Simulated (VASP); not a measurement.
# Ba (R-3m) in VASP: further runs

The runs below take Ba through single point, with PBE.

Everything below comes from runs of VASP 6.6.1. Logs are shortened: lines on timing, memory, paths and dates and some standing lists are left out, and cuts for length are marked.

## Step 1: The cell of the first run

The structure is trigonal, space group R-3m (No. 166). The conventional cell has a = 7.495 Å, b = 7.495 Å, c = 3.901 Å, α = 90.00°, β = 90.00°, γ = 120.00°. Ba (site symmetry -3m) has 14 Ba at 3.90 to 5.05 Å within 5.1 Å.

## Step 2: Single point, PBE

File INCAR:

```
SYSTEM = Ba
  PREC = Accurate
  ENCUT = 520
  EDIFF = 1E-6
  ISMEAR = 0
  SIGMA = 0.15
  LREAL = .False.
  LASPH = .True.
  NELM = 60
  ALGO = Fast
  ISIF = 2
  LWAVE = .False.
  LCHARG = .False.
  GGA = PE
  NBANDS = 11
```

File KPOINTS:

```
regular mesh
0
Gamma
  18 18 18
  0 0 0
```

File POSCAR:

```
Ba
1.0
   -2.7823121120      2.5173300061      2.5173300061
    2.5173300061     -2.7823121120      2.5173300061
    2.5173300061      2.5173300061     -2.7823121120
Ba
1
Direct
    0.0000000000      0.0000000000      0.0000000000
```

Potentials or basis: VASP PAW PBE potentials, release 64 (Ba_sv).

On the command line:

```
cat potpaw_PBE.64/Ba_sv/POTCAR > POTCAR
mpirun -np 1 vasp_std > vasp.out
```

OUTCAR:

```text
SYSTEM = Ba
   PREC = Accurate
   ENCUT = 520
   EDIFF = 1E-6
   ISMEAR = 0
   LREAL = .False.
   LASPH = .True.
   NELM = 60
   ISIF = 2
   GGA = PE

 ion  position               nearest neighbor table
   1  0.000  0.000  0.000-

  LATTYP: Found a trigonal (rhomboedric) cell.
 ALAT       =     4.5183140006
 COS(alpha) =    -0.3757523646

  Lattice vectors:

 A1 = (  -2.7823121120,   2.5173300061,   2.5173300061)
 A2 = (   2.5173300061,  -2.7823121120,   2.5173300061)
 A3 = (   2.5173300061,   2.5173300061,  -2.7823121120)

Analysis of symmetry for initial positions (statically):
=====================================================================
 Subroutine PRICEL returns:
 Original cell was already a primitive cell.

 Routine SETGRP: Setting up the symmetry group for a
 trigonal (rhombohedral) supercell.

 Subroutine GETGRP returns: Found 12 space group operations
 (whereof 12 operations were pure point group operations)
 out of a pool of 12 trial point group operations.

The static configuration has the point symmetry D_3d.

Analysis of symmetry for dynamics (positions and initial velocities):
=====================================================================
 Subroutine PRICEL returns:
 Original cell was already a primitive cell.

 Routine SETGRP: Setting up the symmetry group for a
 trigonal (rhombohedral) supercell.

 Subroutine GETGRP returns: Found 12 space group operations
 (whereof 12 operations were pure point group operations)
 out of a pool of 12 trial point group operations.

The dynamic configuration has the point symmetry D_3d.

 Subroutine INISYM returns: Found 12 space group operations
 (whereof 12 operations are pure point group operations),
 and found     1 'primitive' translations

----------------------------------------------------------------------------------------

                                     Primitive cell

  volume of cell :      63.2599

  direct lattice vectors                    reciprocal lattice vectors
    -2.782312112  2.517330006  2.517330006     0.022199057  0.210891044  0.210891044
     2.517330006 -2.782312112  2.517330006     0.210891044  0.022199057  0.210891044
     2.517330006  2.517330006 -2.782312112     0.210891044  0.210891044  0.022199057

  length of vectors
     4.518314001  4.518314001  4.518314001     0.299069997  0.299069997  0.299069997

  position of ions in fractional coordinates (direct lattice)
     0.000000000  0.000000000  0.000000000

  ion indices of the primitive-cell ions
   primitive index   ion index
                 1           1

----------------------------------------------------------------------------------------

 KPOINTS: regular mesh

Automatic generation of k-mesh.
 Grid dimensions read from file:
 generate k-points for:   18   18   18

 Generating k-lattice:

  Cartesian coordinates                     Fractional coordinates (reciprocal lattice)
     0.001233281  0.011716169  0.011716169     0.055555556 -0.000000000  0.000000000
     0.011716169  0.001233281  0.011716169    -0.000000000  0.055555556  0.000000000
     0.011716169  0.011716169  0.001233281    -0.000000000 -0.000000000  0.055555556

  Length of vectors
     0.016615000  0.016615000  0.016615000

  Shift w.r.t. Gamma in fractional coordinates (k-lattice)
     0.000000000  0.000000000  0.000000000

 Subroutine IBZKPT returns following result:
 ===========================================

 Found    580 irreducible k-points:

 Following reciprocal coordinates:
            Coordinates               Weight
  0.000000  0.000000  0.000000      1.000000
  0.055556  0.000000  0.000000      6.000000
  0.111111  0.000000  0.000000      6.000000
  0.166667  0.000000  0.000000      6.000000
  0.222222  0.000000  0.000000      6.000000
  0.277778  0.000000  0.000000      6.000000
[... 16 lines left out ...]
 -0.277778  0.055556  0.000000     12.000000
 -0.222222  0.055556  0.000000     12.000000
 [... further k-points ...]
   k-points           NKPTS =    580   k-points in BZ     NKDIM =    580   number of bands    NBANDS=     11
   number of dos      NEDOS =    301   number of ions     NIONS =      1
   total plane-waves  NPLWV =  46656
   dimension x,y,z NGX =    36 NGY =   36 NGZ =   36
   dimension x,y,z NGXF=    72 NGYF=   72 NGZF=   72
   ions per type =               1
   NGX,Y,Z   is equivalent  to a cutoff of  13.25, 13.25, 13.25 a.u.
   NGXF,Y,Z  is equivalent  to a cutoff of  26.49, 26.49, 26.49 a.u.
 SYSTEM =  Ba
   PREC   = accura    normal or accurate (medium, high low for compatibility)
   ISTART =      0    job   : 0-new  1-cont  2-samecut
   ICHARG =      2    charge: 1-file 2-atom 10-const
   ISPIN  =      1    spin polarized calculation?
   LNONCOLLINEAR =      F non collinear calculations
   LSORBIT =      F    spin-orbit coupling
   LASPH  =      T    aspherical Exc in radial PAW
   ENCUT  =  520.0 eV  38.22 Ry    6.18 a.u.   8.40  8.40  8.40*2*pi/ulx,y,z
   NELM   =     60;   NELMIN=  2; NELMDL= -5     # of ELM steps
   EDIFF  = 0.1E-05   stopping-criterion for ELM
   LREAL  =      F    real-space projection
   EDIFFG = 0.1E-04   stopping-criterion for IOM
   NSW    =      0    number of steps for IOM
   IBRION =     -1    ionic relax: 0-MD 1-quasi-New 2-CG
   NFREE  =      0    steps in history (QN), initial steepest desc. (CG)
   ISIF   =      2    stress and relaxation
   ISYM   =      2    0-nonsym 1-usesym 2-fastsym
   POTIM  = 0.5000    time-step for ionic-motion
   TEBEG  =    0.0;   TEEND  =   0.0 temperature during run
   PSTRESS=    0.0 pullay stress
   NELECT =      10.0000    total number of electrons
   NUPDOWN=      -1.0000    fix difference up-down
   EMIN   =  10.00;   EMAX   =-10.00  energy-range for DOS
   EFERMI =   0.00;   METHOD = LEGACY
   ISMEAR =     0;   SIGMA  =   0.15  broadening in eV -4-tet -1-fermi 0-gaus
   EFERMI_NEDOS =   21; number of points for ismear=-14 and -15
   IALGO  =     68    algorithm
   IMIX   =      4    mixing-type and parameters
     AMIX     =   0.40;   BMIX     =  1.00
     AMIX_MAG =   1.60;   BMIX_MAG =  1.00
  volume/ion in A,a.u.               =      63.26       426.90
  Fermi-wavevector in a.u.,A,eV,Ry     =   0.885181  1.672749 10.660777  0.783545
  Thomas-Fermi vector in A             =   2.006180
   LORBIT       =      0    0 simple, 1 ext, 2 COOP (PROOUT), +10 PAW based schemes
   GGA     = PE    functional components
   LHFCALC =     F    Hartree Fock is set to
   AEXX    =    0.0000 exact exchange contribution
   IVDW    =     0    specifies the selected vdW correction
   LEPSILON=     F    determine dielectric tensor
   LRPA    =     F    only Hartree local field effects (RPA)
 non-spin polarized calculation
 RMM-DIIS sequential band-by-band and
 Gauss-broadening in eV      SIGMA  =   0.15
  energy-cutoff  :      520.00
  volume of cell :       63.26
 maximum number of plane-waves:      1727
 NGX is ok and might be reduce to    36

 number of electron      10.0000000 magnetization

 number of electron       9.9999999 magnetization

 Free energy of the ion-electron system (eV)
  ---------------------------------------------------
  ext. energy  EPLUGINS =         0.00000000
  ---------------------------------------------------
  free energy    TOTEN  =        -1.83075592 eV

  energy without entropy =       -1.81666111  energy(sigma->0) =       -1.82370851

 E-fermi :   1.6160     XC(G=0):  -7.3883

 val. band max:        1.6158242780   @ k =   0.4444   0.3333   0.3333
 cond. band min:       1.6228866802   @ k =   0.3889   0.3333   0.0000
 fundamental gap:      0.0070624022
 Fermi energy:         1.6160003933

 k-point     1 :       0.0000    0.0000    0.0000
  band No.  band energies     occupation
      1     -27.3190      2.00000
      2     -12.3039      2.00000
      3     -12.3039      2.00000
      4     -12.1146      2.00000
      5      -1.0938      2.00000
      6       2.6627      0.00000
      7       3.5067      0.00000
      8       3.5067      0.00000
      9       5.2835      0.00000
     10       5.2835      0.00000
     11       7.7976      0.00000

 k-point     2 :       0.0556    0.0000    0.0000
  band No.  band energies     occupation
      1     -27.3166      2.00000
      2     -12.3077      2.00000
      3     -12.3026      2.00000
      4     -12.1410      2.00000
      5      -1.0271      2.00000
      6       2.7306      0.00000
      7       3.4748      0.00000
      8       3.5430      0.00000
      9       5.0809      0.00000
     10       5.1934      0.00000
     11       7.8839      0.00000

 k-point     3 :       0.1111    0.0000    0.0000
  band No.  band energies     occupation
      1     -27.3094      2.00000
      2     -12.3197      2.00000
      3     -12.2988      2.00000
      4     -12.2148      2.00000
      5      -0.8343      2.00000
      6       2.9206      0.00000
      7       3.3816      0.00000
      8       3.6513      0.00000
      9       4.6341      0.00000
     10       4.9858      0.00000
     11       8.1277      0.00000

 k-point     4 :       0.1667    0.0000    0.0000
  band No.  band energies     occupation
      1     -27.2983      2.00000
      2     -12.3584      2.00000
      3     -12.3042      2.00000
      4     -12.2929      2.00000
      5      -0.5359      2.00000
      6       3.1506      0.00000
      7       3.2338      0.00000
      8       3.8376      0.00000
      9       4.2181      0.00000
     10       4.7724      0.00000
     11       8.4725      0.00000

 k-point     5 :       0.2222    0.0000    0.0000
  band No.  band energies     occupation
      1     -27.2847      2.00000
      2     -12.4770      2.00000
      3     -12.3377      2.00000
      4     -12.2857      2.00000
      5      -0.1666      2.00000
      6       3.0450      0.00000
      7       3.1456      0.00000
      8       4.1346      0.00000
      9       4.1684      0.00000
     10       4.6282      0.00000
     11       8.7363      0.00000
[... 211 lines left out ...]
 k-point    21 :      -0.3889    0.0556    0.0000
  band No.  band energies     occupation
      1     -27.2540      2.00000
      2     -12.7452      2.00000
      3     -12.3988      2.00000
      4     -12.2768      2.00000
      5       0.6757      2.00000
      6       2.5528      0.00000
      7       2.8687      0.00000
      8       4.5066      0.00000
      9       4.7635      0.00000
     10       5.6505      0.00000
     11       7.8760      0.00000

 k-point    22 :      -0.3333    0.0556   -0.0000
  band No.  band energies     occupation
      1     -27.2674      2.00000
      2     -12.6237      2.00000
      3     -12.3851      2.00000
      4     -12.2843      2.00000
      5       0.3979      2.00000
      6       2.6977      0.00000
      7       2.8788      0.00000
      8       4.3214      0.00000
      9       4.7508      0.00000
     10       5.0190      0.00000
     11       8.3839      0.00000

 k-point    23 :      -0.2778    0.0556    0.0000
  band No.  band energies     occupation
      1     -27.2818      2.00000
      2     -12.4943      2.00000
      3     -12.3611      2.00000
      4     -12.2919      2.00000
      5       0.0266      2.00000
      6       2.8573      0.00000
      7       2.9994      0.00000
      8       4.1383      0.00000
      9       4.4993      0.00000
     10       4.8056      0.00000
     11       8.8314      0.00000

 k-point    24 :      -0.2222    0.0556    0.0000
  band No.  band energies     occupation
      1     -27.2956      2.00000
      2     -12.3950      2.00000
      3     -12.3069      2.00000
      4     -12.2988      2.00000
      5      -0.3573      2.00000
      6       2.9853      0.00000
      7       3.0411      0.00000
      8       4.0560      0.00000
      9       4.2541      0.00000
     10       4.9446      0.00000
     11       8.8566      0.00000

 [... further k-points ...]

------------------------ aborting loop because EDIFF is reached ----------------------------------------

  FORCE on cell =-STRESS in cart. coord.  units (eV):
  Direction    XX          YY          ZZ          XY          YZ          ZX
  --------------------------------------------------------------------------------------
  -------------------------------------------------------------------------------------
  Total        0.0610747      0.0610747      0.0610747      0.5492841      0.5492841      0.5492841
  in kB        1.5468335      1.5468335      1.5468335     13.9116625     13.9116625     13.9116625
  external PRESSURE =       1.5468335 kB  Pullay stress =       0.0000000 kB

 VOLUME and BASIS-vectors are now :
 -----------------------------------------------------------------------------
  energy-cutoff  :      520.00
  volume of cell :       63.26
      direct lattice vectors                 reciprocal lattice vectors
    -2.782312112  2.517330006  2.517330006     0.022199057  0.210891044  0.210891044
     2.517330006 -2.782312112  2.517330006     0.210891044  0.022199057  0.210891044
     2.517330006  2.517330006 -2.782312112     0.210891044  0.210891044  0.022199057

 POSITION                                       TOTAL-FORCE (eV/Angst)
 -----------------------------------------------------------------------------------
      0.00000      0.00000      0.00000         0.000000     -0.000000      0.000000
 -----------------------------------------------------------------------------------
    total drift:                               -0.000000      0.000000      0.000000

  FREE ENERGIE OF THE ION-ELECTRON SYSTEM (eV)
  ---------------------------------------------------
  free  energy   TOTEN  =        -1.8307559191 eV

  energy  without entropy=       -1.8166611077  energy(sigma->0) =       -1.82370851
```

It took 2.5 min on 1 thread of Intel Xeon 6975P-C (Granite Rapids), shared host; peak memory 0.53 GiB.

Results:

| Property | Result |
| --- | --- |
| Free energy | -1.8308 eV |
| Pressure | 0.2 GPa |
| Band gap on the k mesh | zero (bands 5 and 6 overlap by 0.92 eV) |

Levels at points of the mesh, in eV from the Fermi level:
| k point | band 2 | band 3 | band 4 | band 5 | band 6 | band 7 | band 8 | band 9 |
| --- | --- | --- | --- | --- | --- | --- | --- | --- |
| (0.00, 0.00, 0.00) | -13.92 | -13.92 | -13.73 | -2.71 | 1.05 | 1.89 | 1.89 | 3.67 |
| (0.50, 0.00, 0.00) | -14.54 | -14.02 | -13.88 | -0.78 | 0.75 | 1.67 | 2.88 | 3.25 |
| (0.50, 0.50, 0.00) | -14.27 | -14.00 | -13.75 | -0.95 | 0.47 | 0.93 | 3.79 | 4.19 |
| (0.50, 0.50, 0.50) | -14.49 | -14.08 | -14.08 | -0.53 | -0.53 | 4.20 | 4.20 | 4.20 |

Caveat: spin-orbit coupling is left out, which moves the levels of the heavy elements.

## Step 3: Single point, PBE

File INCAR:

```
  PREC = Accurate
  ENCUT = 520
  EDIFF = 1E-7
  ISMEAR = 0
  SIGMA = 0.15
  LREAL = False
  LASPH = True
  NELM = 80
  ALGO = Fast
  ISIF = 2
  LWAVE = False
  LCHARG = True
  GGA = PE
  LELF = True
  LVHAR = True
  NBANDS = 11
```

File KPOINTS:

```
Automatic mesh
0
Gamma
  18 18 18
```

File POSCAR:

```
Ba
1.0
   -2.2046139464      2.5195587959      2.5195587959
    2.5195587959     -2.2046139464      2.5195587959
    2.5195587959      2.5195587959     -2.2046139464
Ba
1
Direct
    0.0000000000      0.0000000000      0.0000000000
```

Potentials or basis: VASP PAW PBE potentials, release 64 (Ba_sv).

On the command line:

```
cat potpaw_PBE.64/Ba_sv/POTCAR > POTCAR
mpirun -np 1 vasp_std > vasp.out
```

Run time: 1.7 min. Hardware: 1 thread of Intel Xeon 6975P-C (Granite Rapids), shared host; peak memory 0.49 GiB.

The run converged. Its results:

- Free energy: -1.8441 eV
- Pressure: 0.1 GPa
- Band gap on the k mesh: zero (bands 5 and 6 overlap by 0.75 eV)

Stress tensor (GPa, compression positive):
```
 0.10 -0.83 -0.83
-0.83  0.10 -0.83
-0.83 -0.83  0.10
```

Levels at points of the mesh, in eV from the Fermi level:
| k point | band 1 | band 2 | band 3 | band 4 | band 5 | band 6 | band 7 | band 8 | band 9 | band 10 |
| --- | --- | --- | --- | --- | --- | --- | --- | --- | --- | --- |
| (0.00, 0.00, 0.00) | -28.94 | -13.91 | -13.85 | -13.85 | -2.71 | 1.19 | 1.19 | 2.73 | 3.56 | 3.56 |
| (0.50, 0.00, 0.00) | -28.90 | -14.35 | -13.92 | -13.85 | -0.92 | 0.61 | 0.94 | 3.53 | 3.96 | 4.39 |
| (0.50, 0.50, 0.00) | -28.87 | -14.40 | -14.12 | -13.85 | -0.82 | 0.63 | 1.69 | 3.11 | 3.34 | 5.08 |
| (0.50, 0.50, 0.50) | -28.85 | -14.29 | -14.29 | -14.07 | -0.51 | -0.51 | 3.23 | 3.97 | 4.73 | 4.73 |

Caveat: spin-orbit coupling is left out, which moves the levels of the heavy elements.
